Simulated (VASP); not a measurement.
Input of a VASP 6.6.1 run:

Contents of INCAR:

```
PREC = Accurate
ENCUT = 400
EDIFF = 1E-6
ISMEAR = 0
SIGMA = 0.05
LREAL = False
LASPH = True
NELM = 120
ALGO = Normal
ISIF = 2
LWAVE = False
LCHARG = False
LDIPOL = True
IDIPOL = 3
DIPOL = 0.5 0.5 0.270
GGA = PE
IVDW = 12
NBANDS = 18
GGA_COMPAT = False
NELMDL = -8
```

The input KPOINTS:

```
regular mesh
0
Gamma
  6 6 1
```

Contents of POSCAR:

```
InAsH2
1.0
    4.3353547912      0.0000000000      0.0000000000
   -2.1676773956      3.7545273836      0.0000000000
    0.0000000000      0.0000000000     18.6695326066
In As H
1 1 2
Direct
    0.3333333333      0.6666666667      0.2501151317
    0.6666666667      0.3333333333      0.2142528195
   -0.1672296813      0.0000000000      0.3084990250
    0.1672296813      0.0000000000      0.3084990250
```

Potentials or basis: VASP PAW PBE potentials, release 64 (In_d, As, H).

The run is started by

```console
$ cat potpaw_PBE.64/In_d/POTCAR potpaw_PBE.64/As/POTCAR potpaw_PBE.64/H/POTCAR > POTCAR
$ mpirun -np 1 vasp_std > vasp.out
```

**Question.** What does it give for the largest force?

**Answer.** 2.259 eV/Å.

**Question.** What does it give for the band gap on the k mesh?

**Answer.** 0.46 eV (least direct gap 0.79 eV).

Forces in eV/Å, atoms in the order of the input:
```
In   0.000  0.050  0.060
As   0.000 -0.285 -0.391
H    2.250  0.118  0.165
H   -2.250  0.118  0.165
```

Caveat: spin-orbit coupling is left out, which moves the levels of the heavy elements.

The PBE+D3(BJ) single point behind this (4 atoms in its input) took 2.6 min (wall time) on one MPI rank of Intel Xeon 8481C. The host was shared, so the time is rough.
